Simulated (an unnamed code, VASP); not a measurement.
HPbNO4 in VASP and in the unnamed code

The input INCAR:

```
SYSTEM = HPbNO4
PREC     = Accurate       ! precision mode
ENCUT    = 520            ! plane-wave cutoff, eV
EDIFF    = 1E-7           ! SCF threshold, eV
ISMEAR   = -1             ! smearing method
SIGMA    = 0.05           ! smearing width, eV
LREAL    = .FALSE.        ! projectors in reciprocal space
LASPH    = .TRUE.         ! aspherical terms in the spheres
NELM     = 80             ! most SCF steps
ALGO     = Normal         ! electronic algorithm
ISIF     = 2              ! what is computed and relaxed
LWAVE    = .FALSE.        ! write WAVECAR
LCHARG   = .FALSE.        ! write CHGCAR
GGA      = PE             ! functional
NBANDS   = 31             ! bands
```

File KPOINTS:

```
Automatic mesh
0
G
  5 5 4
  0 0 0
```

File POSCAR:

```
HPbNO4
1.0
    4.1135073753      0.1089005877      0.1647369959
    1.8768869843      3.8118830166      0.1231143821
    1.7249041995      1.2270197639      6.2425692116
H Pb N O
1 1 1 4
Direct
    0.8914500000      0.6820200000      0.6279600000
    0.1442600000      0.9287200000      0.8835200000
    0.2567000000      0.2886100000      0.3017100000
    0.8310800000      0.6505600000      0.7840500000
    0.3869400000      0.2238000000      0.1129500000
    0.3110400000      0.0357600000      0.4585600000
    0.0772600000      0.6063300000      0.3227500000
```

The input input.yaml:

```yaml
crystal:
  lattice:
    - [4.1135073753, 0.1089005877, 0.1647369959]
    - [1.8768869843, 3.8118830166, 0.1231143821]
    - [1.7249041995, 1.2270197639, 6.2425692116]
  atoms:
    - { symbol: H, position: [0.89145, 0.68202, 0.62796] }
    - { symbol: Pb, position: [0.14426, 0.92872, 0.88352] }
    - { symbol: "N", position: [0.2567, 0.28861, 0.30171] }
    - { symbol: O, position: [0.83108, 0.65056, 0.78405] }
    - { symbol: O, position: [0.38694, 0.2238, 0.11295] }
    - { symbol: O, position: [0.31104, 0.03576, 0.45856] }
    - { symbol: O, position: [0.07726, 0.60633, 0.32275] }
kpoints:
  mp_grid: { grid: [5, 5, 4] }
scf:
  occupations: { method: fermi_dirac, width: 0.05 }
hamiltonian:
  xc: pbe
  pseudopotentials: { kind: all_electron, lapw: { basis_error: 0.003 } }
output:
  forces: true
  stress: true
  eigenvalues: true
```

Change from the starting cell: volume scaled by 0.94.

Alike in both runs: task single point; functional PBE; k mesh 5 × 5 × 4; occupations fermi-dirac, width 0.05 eV; no spin polarisation.

|  | VASP | unnamed code |
| --- | --- | --- |
| version | VASP 6.6.1 | unnamed code |
| potentials or method | VASP PAW PBE potentials, release 64 (H, Pb_d, N, O), cutoff 520 eV | all-electron LAPW, scalar-relativistic |

VASP gave:

```
gap on the k mesh at the Fermi level (eV)                     : 2.88
least direct gap on the mesh (eV)                             : 2.89
pressure (GPa)                                                : 7.5
traceless stress, the component that is largest in VASP (GPa) : -5.15
rms of the force components (eV/Å)                            : 0.883
```

What did the unnamed code give for the same quantities?

gap on the k mesh at the Fermi level (eV): 2.92; least direct gap on the mesh (eV): 2.93; pressure (GPa): 6.6; traceless stress, the component that is largest in VASP (GPa): -3.99; rms of the force components (eV/Å): 0.676.

Atom by atom the forces differ by 0.211 eV/Å (rms over components). The unnamed code ran all-electron here, and VASP with PAW potentials.

Neither program's run includes spin-orbit coupling. Noted on VASP's run: the standard files for N, O and F lose accuracy on very short bonds.

How long it took:

|  | VASP | unnamed code |
| --- | --- | --- |
| wall time | not given | 79 s |
| run on | 1 core | 8 threads |
| processor | AMD EPYC 7R13 (Zen 3) | Intel Xeon Platinum 8488C (Sapphire Rapids) |
| launch command | `mpirun -np 1 vasp_std > vasp.out` | `dft run input.yaml --threads 8 --pin off --max-ram 24576MiB --backend cpu --events-out ev --progress --plain --runs-dir out` |

Each time is that of a single run on a shared host, so it is rough. A run may also have computed things that aren't shown. The unnamed code was a development build. These times show the scale of the cost.
